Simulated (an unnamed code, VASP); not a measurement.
## One calculation of GaN, two programs

INCAR

```
PREC = Accurate
ENCUT = 520
EDIFF = 1E-6
ISMEAR = 0
SIGMA = 0.1
LREAL = False
LASPH = True
NELM = 150
ALGO = Normal
ISIF = 2
LWAVE = False
LCHARG = False
ISPIN = 2
MAGMOM = 0 0 0 1 1 1
LORBIT = 11
GGA = PE
NBANDS = 40
```

File KPOINTS:

```
Automatic mesh
0
Gamma
  6 6 4
```

POSCAR

```
GaN
1.0
    2.7082774700      0.0000000000      0.0000000000
    0.0000000000      3.0570187300      0.0000000000
    0.0000000000      0.0000000000      7.0632873100
Ga N
3 3
Direct
    0.5000000000      0.5000000000      0.1780484600
    0.5000000000      0.5000000000      0.8219515400
    0.0000000000      0.0000000000      0.5000000000
    0.5000000000      0.0000000000      0.3219515400
    0.0000000000      0.5000000000      0.0000000000
    0.5000000000      0.0000000000      0.6780484600
```

Input for the unnamed code:

```yaml
crystal:
  lattice:
    - [2.70827747, 0.0, 0.0]
    - [0.0, 3.05701873, 0.0]
    - [0.0, 0.0, 7.06328731]
  atoms:
    - { symbol: Ga, position: [0.5, 0.5, 0.17804846] }
    - { symbol: Ga, position: [0.5, 0.5, 0.82195154] }
    - { symbol: Ga, position: [0.0, 0.0, 0.5] }
    - { symbol: "N", position: [0.5, 0.0, 0.32195154], spin: 1.0 }
    - { symbol: "N", position: [0.0, 0.5, 0.0], spin: 1.0 }
    - { symbol: "N", position: [0.5, 0.0, 0.67804846], spin: 1.0 }
basis:
  ecutwfc: 420
kpoints:
  mp_grid: { grid: [6, 6, 4] }
hamiltonian:
  xc: pbe
scf:
  occupations: { method: gaussian, width: 0.1 }
  lower_state_search: "off"
output:
  forces: true
  stress: true
  eigenvalues: true
  populations: true
magnetization:
  spin_polarized: true
```

Alike in both runs: task single point; functional PBE; k mesh 6 × 6 × 4; occupations gaussian, width 0.1 eV; collinear spin.

|  | VASP | unnamed code |
| --- | --- | --- |
| version | VASP 6.6.1 | unnamed code |
| potentials or method | VASP PAW PBE potentials, release 64 (Ga_d, N) | scalar-relativistic, plane waves, PAW |
| plane-wave cutoff (eV) | 520 | 420 |
| valence electrons in the cell | 54 | 54 |

```tsv
	VASP	unnamed code	unnamed code less VASP
gap on the k mesh at the Fermi level (eV)	none	none	-
rms of the force components (eV/Å)	0.353	0.347	-0.0055
net moment per atom (μB)	0.00	0.00	0.000
```

Atom by atom the forces differ by 0.008 eV/Å (rms over components). A gap of «none» marks a metal or a gap that the smearing closes. The unnamed code's warnings: seeded moment not kept.

The k mesh is coarse, so the values compare programs but aren't converged.

Cost of the runs:

- unnamed code: 27 s of wall time on 1 thread of an Arm Neoverse V1, started by `dft run input.yaml --threads 1 --pin off --max-ram 2560MiB --backend cpu --events-out ev --progress --plain --runs-dir out`.

Each run was timed once on a shared host, so it is rough. A time includes anything else that the run computed. The unnamed code was a development build.
